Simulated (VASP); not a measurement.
Input of a VASP 6.6.1 run:

POSCAR

```
AlRu
1.0
    2.9826244071      0.0000000000      0.0000000000
    0.0000000000      2.9826244071      0.0000000000
    0.0000000000      0.0000000000      2.9826244071
Al Ru
1 1
Direct
    0.0000000000      0.0000000000      0.0000000000
    0.5000000000      0.5000000000      0.5000000000
```

File INCAR.step1:

```
ALGO = Normal
EDIFF = 1E-5
ENCUT = 550
GGA = PE
GGA_COMPAT = F
ISMEAR = 0
LASPH = T
LCHARG = F
LREAL = F
LWAVE = T
NBANDS = 16
NELM = 120
PREC = Accurate
SIGMA = 0.1
```

File INCAR.step2:

```
ALGO = Normal
EDIFF = 1E-6
ENCUT = 550
GGA_COMPAT = F
ISIF = 2
ISMEAR = 0
ISTART = 1
LASPH = T
LCHARG = F
LMIXTAU = T
LREAL = F
LWAVE = F
METAGGA = R2SCAN
NBANDS = 16
NELM = 120
PREC = Accurate
SIGMA = 0.1
```

KPOINTS

```
k-points
0
Gamma
  12 12 12
```

Potentials or basis: VASP PAW PBE potentials, release 64 (Al, Ru_pv).

Run with:

```bash
$ cat potpaw_PBE.64/Al/POTCAR potpaw_PBE.64/Ru_pv/POTCAR > POTCAR
$ cp INCAR.step1 INCAR
$ mpirun -np 1 vasp_std > vasp.out
$ cp INCAR.step2 INCAR
$ mpirun -np 1 vasp_std > vasp.out
```

**Question.** What does it give for the band gap on the k mesh?

**Answer.** Zero (an odd number of electrons rules out a gap without spin polarisation).

**Question.** What does it give for the pressure?

**Answer.** -0.1 GPa.

Caveat: the PAW data sets were made with another functional, which shifts forces and pressure a little.

Time and hardware: the r2SCAN single point behind this (2 atoms in its input) took 86 s of wall time on one MPI rank of Intel Xeon 8481C. The host was shared, so the time is rough.
